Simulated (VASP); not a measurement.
# LaN (P1) in VASP: a series of runs

LaN is run at these levels: LDA; tasks: single point.

Everything below comes from runs of VASP 6.6.1. Logs are shortened: lines on timing, memory, paths and dates and some standing lists are left out, and cuts for length are marked.

## (1) The cell of the first run

The typed cell holds 4 atoms: a = 4.136 Å, b = 4.136 Å, c = 5.923 Å, α = 90.00°, β = 90.00°, γ = 120.00°.

## (2) Single point, LDA

Input file INCAR:

```
SYSTEM = LaN
ALGO = Normal ; EDIFF = 1E-6
ENCUT = 520 ; ISIF = 2
ISMEAR = 0 ; LASPH = .True.
LCHARG = .True. ; LELF = .True.
LREAL = .False. ; LVHAR = .True.
LWAVE = .False. ; NBANDS = 24
NELM = 80 ; PREC = Accurate
SIGMA = 0.01
```

Input file KPOINTS:

```
k-points
0
Gamma
  6 6 4
  0 0 0
```

Input file POSCAR:

```
LaN
1.0
    4.1362225300      0.0000000000      0.0000000000
   -2.0681112700      3.5820737900      0.0000000000
    0.0000000000      0.0000000000      5.9225931000
La N
2 2
Direct
    0.3272064870      0.6634396621      0.9928610458
    0.6622161463      0.3308212202      0.4927325619
    0.3290006513      0.6639491595      0.4058348417
    0.6596384417      0.3298152449      0.9055920053
```

Potentials or basis: VASP PAW LDA potentials, release 64 (La, N).

Run with:

```
cat potpaw_LDA.64/La/POTCAR potpaw_LDA.64/N/POTCAR > POTCAR
mpirun -np 1 vasp_std > vasp.out
```

OUTCAR:

```text
SYSTEM = LaN
   EDIFF = 1E-6
   ENCUT = 520
   ISIF = 2
   ISMEAR = 0
   LASPH = .True.
   LREAL = .False.
   NELM = 80
   PREC = Accurate

 ion  position               nearest neighbor table
   1  0.327  0.663  0.993-   4 2.44   4 2.44   3 2.45   4 2.45
   2  0.662  0.331  0.493-   3 2.44   3 2.44   3 2.44   4 2.45
   3  0.329  0.664  0.406-   2 2.44   2 2.44   2 2.44   1 2.45
   4  0.660  0.330  0.906-   1 2.44   1 2.44   2 2.45   1 2.45

  LATTYP: Found a hexagonal cell.
 ALAT       =     4.1362225300
 C/A-ratio  =     1.4318845413

  Lattice vectors:

 A1 = (   4.1362225300,   0.0000000000,   0.0000000000)
 A2 = (  -2.0681112700,   3.5820737900,   0.0000000000)
 A3 = (   0.0000000000,   0.0000000000,   5.9225931000)

Analysis of symmetry for initial positions (statically):
=====================================================================
 Subroutine PRICEL returns:
 Original cell was already a primitive cell.

 Routine SETGRP: Setting up the symmetry group for a
 hexagonal supercell.

 Subroutine GETGRP returns: Found  1 space group operations
 (whereof  1 operations were pure point group operations)
 out of a pool of 24 trial point group operations.

The static configuration has the point symmetry C_1 .

Analysis of symmetry for dynamics (positions and initial velocities):
=====================================================================
 Subroutine PRICEL returns:
 Original cell was already a primitive cell.

 Routine SETGRP: Setting up the symmetry group for a
 hexagonal supercell.

 Subroutine GETGRP returns: Found  1 space group operations
 (whereof  1 operations were pure point group operations)
 out of a pool of 24 trial point group operations.

The dynamic configuration has the point symmetry C_1 .

 Subroutine INISYM returns: Found  1 space group operations
 (whereof  1 operations are pure point group operations),
 and found     1 'primitive' translations

----------------------------------------------------------------------------------------

                                     Primitive cell

  volume of cell :      87.7506

  direct lattice vectors                    reciprocal lattice vectors
     4.136222530  0.000000000  0.000000000     0.241766489  0.139583948  0.000000000
    -2.068111270  3.582073790  0.000000000     0.000000000  0.279167895  0.000000000
     0.000000000  0.000000000  5.922593100     0.000000000  0.000000000  0.168844961

[... 86 lines left out ...]
   NELM   =     80;   NELMIN=  2; NELMDL= -5     # of ELM steps
   EDIFF  = 0.1E-05   stopping-criterion for ELM
   LREAL  =      F    real-space projection
   EDIFFG = 0.1E-04   stopping-criterion for IOM
   NSW    =      0    number of steps for IOM
   IBRION =     -1    ionic relax: 0-MD 1-quasi-New 2-CG
   NFREE  =      0    steps in history (QN), initial steepest desc. (CG)
   ISIF   =      2    stress and relaxation
   ISYM   =      2    0-nonsym 1-usesym 2-fastsym
   POTIM  = 0.5000    time-step for ionic-motion
   TEBEG  =    0.0;   TEEND  =   0.0 temperature during run
   PSTRESS=    0.0 pullay stress
   NELECT =      32.0000    total number of electrons
   NUPDOWN=      -1.0000    fix difference up-down
   EMIN   =  10.00;   EMAX   =-10.00  energy-range for DOS
   EFERMI =   0.00;   METHOD = LEGACY
   ISMEAR =     0;   SIGMA  =   0.01  broadening in eV -4-tet -1-fermi 0-gaus
   EFERMI_NEDOS =   21; number of points for ismear=-14 and -15
   IALGO  =     38    algorithm
   IMIX   =      4    mixing-type and parameters
     AMIX     =   0.40;   BMIX     =  1.00
     AMIX_MAG =   1.60;   BMIX_MAG =  1.00
  volume/ion in A,a.u.               =      21.94       148.04
  Fermi-wavevector in a.u.,A,eV,Ry     =   1.169611  2.210244 18.612627  1.367990
  Thomas-Fermi vector in A             =   2.306081
   LORBIT       =      0    0 simple, 1 ext, 2 COOP (PROOUT), +10 PAW based schemes
   GGA     = CA    functional components
   LHFCALC =     F    Hartree Fock is set to
   AEXX    =    0.0000 exact exchange contribution
   IVDW    =     0    specifies the selected vdW correction
   LEPSILON=     F    determine dielectric tensor
   LRPA    =     F    only Hartree local field effects (RPA)
 non-spin polarized calculation
 Gauss-broadening in eV      SIGMA  =   0.01
  energy-cutoff  :      520.00
  volume of cell :       87.75
 maximum number of plane-waves:      2398
   NGX = 15   NGY = 15   NGZ = 23

 number of electron      32.0000001 magnetization

 Free energy of the ion-electron system (eV)
  ---------------------------------------------------
  ext. energy  EPLUGINS =         0.00000000
  ---------------------------------------------------
  free energy    TOTEN  =       -34.72948656 eV

  energy without entropy =      -34.72948656  energy(sigma->0) =      -34.72948656

 E-fermi :   6.2010     XC(G=0):  -9.9701

 val. band max:        6.0901145890   @ k =   0.3333   0.3333   0.0000
 cond. band min:       7.0920833379   @ k =   0.0000   0.0000   0.0000
 fundamental gap:      1.0019687489
 Fermi energy:         6.2010414634

 k-point     1 :       0.0000    0.0000    0.0000
  band No.  band energies     occupation
      1     -24.9449      2.00000
      2     -24.7330      2.00000
      3      -9.8978      2.00000
      4      -8.6425      2.00000
      5      -8.6406      2.00000
      6      -8.3551      2.00000
[... 637 lines left out ...]
     23       9.5440      0.00000
     24       9.6914      0.00000

 [... further k-points ...]

------------------------ aborting loop because EDIFF is reached ----------------------------------------

  FORCE on cell =-STRESS in cart. coord.  units (eV):
  Direction    XX          YY          ZZ          XY          YZ          ZX
  --------------------------------------------------------------------------------------
  -------------------------------------------------------------------------------------
  Total       -2.5810431     -2.5948705     -2.2907087      0.0072948     -0.0030473     -0.0037790
  in kB      -47.1254510    -47.3779162    -41.8244393      0.1331898     -0.0556384     -0.0689981
  external PRESSURE =     -45.4426022 kB  Pullay stress =       0.0000000 kB

 VOLUME and BASIS-vectors are now :
 -----------------------------------------------------------------------------
  energy-cutoff  :      520.00
  volume of cell :       87.75
      direct lattice vectors                 reciprocal lattice vectors
     4.136222530  0.000000000  0.000000000     0.241766489  0.139583948  0.000000000
    -2.068111270  3.582073790  0.000000000     0.000000000  0.279167895  0.000000000
     0.000000000  0.000000000  5.922593100     0.000000000  0.000000000  0.168844961

 POSITION                                       TOTAL-FORCE (eV/Angst)
 -----------------------------------------------------------------------------------
     -0.01867      2.37649      5.88031        -0.003150     -0.000275     -0.014335
      2.05490      1.18503      2.91825        -0.008450     -0.009066      0.000475
     -0.01230      2.37831      2.40359        -0.005525      0.003087      0.001124
      2.04632      1.18142      5.36345         0.017125      0.006254      0.012736
 -----------------------------------------------------------------------------------
    total drift:                                0.000038     -0.000015     -0.000122

  FREE ENERGIE OF THE ION-ELECTRON SYSTEM (eV)
  ---------------------------------------------------
  free  energy   TOTEN  =       -34.7294865642 eV

  energy  without entropy=      -34.7294865642  energy(sigma->0) =      -34.72948656
```

OSZICAR:

```text
N       E                     dE             d eps       ncg     rms          rms(c)
DAV:   1     0.362806986548E+03    0.36281E+03   -0.11901E+04  3664   0.193E+03
DAV:   2     0.351303155441E+02   -0.32768E+03   -0.31578E+03  5416   0.322E+02
DAV:   3    -0.356223948018E+02   -0.70753E+02   -0.69210E+02  5600   0.174E+02
DAV:   4    -0.412347002359E+02   -0.56123E+01   -0.54075E+01  6728   0.419E+01
DAV:   5    -0.417398155995E+02   -0.50512E+00   -0.50414E+00  6512   0.152E+01    0.145E+01
DAV:   6    -0.353030574047E+02    0.64368E+01   -0.65649E+01  5648   0.400E+01    0.800E+00
DAV:   7    -0.348673998477E+02    0.43566E+00   -0.86645E+00  6800   0.278E+01    0.370E+00
DAV:   8    -0.347765106580E+02    0.90889E-01   -0.13613E+00  6336   0.709E+00    0.138E+00
DAV:   9    -0.347270644239E+02    0.49446E-01   -0.25615E-01  6480   0.311E+00    0.521E-01
DAV:  10    -0.347303501901E+02   -0.32858E-02   -0.27654E-02  6912   0.118E+00    0.230E-01
DAV:  11    -0.347297108756E+02    0.63931E-03   -0.24185E-03  6288   0.307E-01    0.162E-01
DAV:  12    -0.347294760658E+02    0.23481E-03   -0.27180E-03  6544   0.247E-01    0.312E-02
DAV:  13    -0.347294912137E+02   -0.15148E-04   -0.28187E-04  5936   0.129E-01    0.332E-02
DAV:  14    -0.347294969189E+02   -0.57052E-05   -0.44978E-05  6424   0.408E-02    0.295E-02
DAV:  15    -0.347294861712E+02    0.10748E-04   -0.60419E-05  5592   0.437E-02    0.468E-03
DAV:  16    -0.347294865642E+02   -0.39302E-06   -0.37088E-06  4952   0.149E-02
   1 F= -.34729487E+02 E0= -.34729487E+02  d E =-.285200E-57
```

stdout:

```text
POSCAR found type information on POSCAR LaN
 POSCAR found :  2 types and       4 ions
 scaLAPACK will be used
 LDA part: xc-table for (Slater(with rela. corr.)+CA(PZ))
 , standard interpolation
 POSCAR, INCAR and KPOINTS ok, starting setup
 FFT: planning ... GRIDC
 FFT: planning ... GRID_SOFT
 FFT: planning ... GRID
 WAVECAR not read
 entering main loop
```

Run time: 2 min. Hardware: 1 thread of Intel Xeon 6975P-C (Granite Rapids), shared host; peak memory 0.29 GiB.

What came out:

- Free energy: -34.7295 eV
- Pressure: -4.5 GPa
- Largest force: 0.022 eV/Å
- Band gap on the k mesh: 1.00 eV (least direct gap 1.47 eV)

Forces on the atoms (eV/Å):
```
La  -0.003  0.000 -0.014
La  -0.008 -0.009  0.000
N   -0.006  0.003  0.001
N    0.017  0.006  0.013
```

Levels at points of the mesh, in eV from the valence-band top:
```
           k point  band 12  band 13  band 14  band 15  band 16  band 17  band 18  band 19  band 20  band 21
(0.00, 0.00, 0.00)    -2.33    -1.68    -1.68    -1.52    -0.47     1.00     2.70     2.71     3.04     3.07
(0.50, 0.00, 0.00)    -1.69    -1.41    -0.82    -0.63    -0.29     1.60     2.30     2.79     2.97     3.15
(0.00, 0.50, 0.00)    -1.68    -1.41    -0.82    -0.63    -0.29     1.61     2.29     2.78     2.97     3.16
(0.50, 0.50, 0.00)    -1.68    -1.41    -0.82    -0.63    -0.29     1.61     2.29     2.78     2.97     3.15
(0.00, 0.00, 0.50)    -2.09    -2.09    -2.09    -1.95    -1.94     2.20     2.20     3.23     3.23     3.23
(0.50, 0.00, 0.50)    -2.52    -1.11    -1.11    -0.87    -0.86     2.32     2.33     3.28     3.28     3.37
(0.00, 0.50, 0.50)    -2.52    -1.11    -1.11    -0.87    -0.86     2.32     2.33     3.28     3.28     3.37
(0.50, 0.50, 0.50)    -2.52    -1.11    -1.11    -0.87    -0.86     2.32     2.32     3.27     3.28     3.37
```

Caveat: the cell stands under tension; spin-orbit coupling is left out, which moves the levels of the heavy elements. A k mesh can miss the band edges.

## (3) Single point, LDA

Input file INCAR:

```
SYSTEM = LaN
PREC = Accurate
ENCUT = 520
EDIFF = 1E-6
ISMEAR = 0
SIGMA = 0.01
LREAL = .FALSE.
LASPH = .TRUE.
NELM = 100
ALGO = Normal
ISIF = 2
LWAVE = .FALSE.
LCHARG = .FALSE.
GGA = CA
NBANDS = 24
```

Input file KPOINTS:

```
regular mesh
0
G
  6 6 4
  0 0 0
```

Input file POSCAR:

```
LaN
1.0
    4.1362225300      0.0000000000      0.0000000000
   -2.0681112700      3.5820737900      0.0000000000
    0.0000000000      0.0000000000      5.9225931000
La N
2 2
Direct
    0.3277929425      0.6637001523      0.9927714149
    0.6611765306      0.3303860452      0.4928805418
    0.3281178294      0.6637326040      0.4057865399
    0.6609743653      0.3302064625      0.9055820490
```

Potentials or basis: VASP PAW LDA potentials, release 64 (La, N).

Run with:

```
cat potpaw_LDA.64/La/POTCAR potpaw_LDA.64/N/POTCAR > POTCAR
mpirun -np 1 vasp_std > vasp.out
```

Run time: 4.1 min. Hardware: 1 thread of Intel Xeon 8259CL, shared host; peak memory 0.3 GiB.

The run converged. Its results:

```yaml
Free_energy: -34.7296 eV
Pressure: -4.5 GPa
Largest_force: 0.015 eV/Å
Band_gap_on_the_k_mesh: 1.00 eV (least direct gap 1.47 eV)
```

Forces on the atoms (eV/Å):
```
La   0.000 -0.003 -0.003
La   0.005  0.000 -0.014
N   -0.005  0.000  0.004
N    0.001  0.003  0.013
```

Stress tensor (GPa, compression positive):
```
-4.73  0.00  0.00
 0.00 -4.73  0.00
 0.00  0.00 -4.18
```

Levels at points of the mesh, in eV from the valence-band top:
```tsv
k point	band 12	band 13	band 14	band 15	band 16	band 17	band 18	band 19	band 20	band 21
(0.00, 0.00, 0.00)	-2.34	-1.68	-1.68	-1.52	-0.47	1.00	2.71	2.71	3.04	3.07
(0.50, 0.00, 0.00)	-1.69	-1.41	-0.82	-0.63	-0.29	1.61	2.29	2.79	2.97	3.16
(0.00, 0.50, 0.00)	-1.68	-1.41	-0.82	-0.63	-0.29	1.61	2.29	2.79	2.97	3.15
(0.50, 0.50, 0.00)	-1.68	-1.41	-0.82	-0.63	-0.29	1.61	2.29	2.79	2.97	3.15
(0.00, 0.00, 0.50)	-2.09	-2.09	-2.09	-1.95	-1.94	2.20	2.20	3.23	3.23	3.23
(0.50, 0.00, 0.50)	-2.52	-1.11	-1.11	-0.87	-0.86	2.32	2.33	3.28	3.28	3.37
(0.00, 0.50, 0.50)	-2.52	-1.11	-1.11	-0.87	-0.86	2.32	2.32	3.28	3.28	3.37
(0.50, 0.50, 0.50)	-2.52	-1.11	-1.11	-0.87	-0.86	2.32	2.32	3.28	3.28	3.37
```

Caveat: the cell stands under tension; spin-orbit coupling is left out, which moves the levels of the heavy elements.
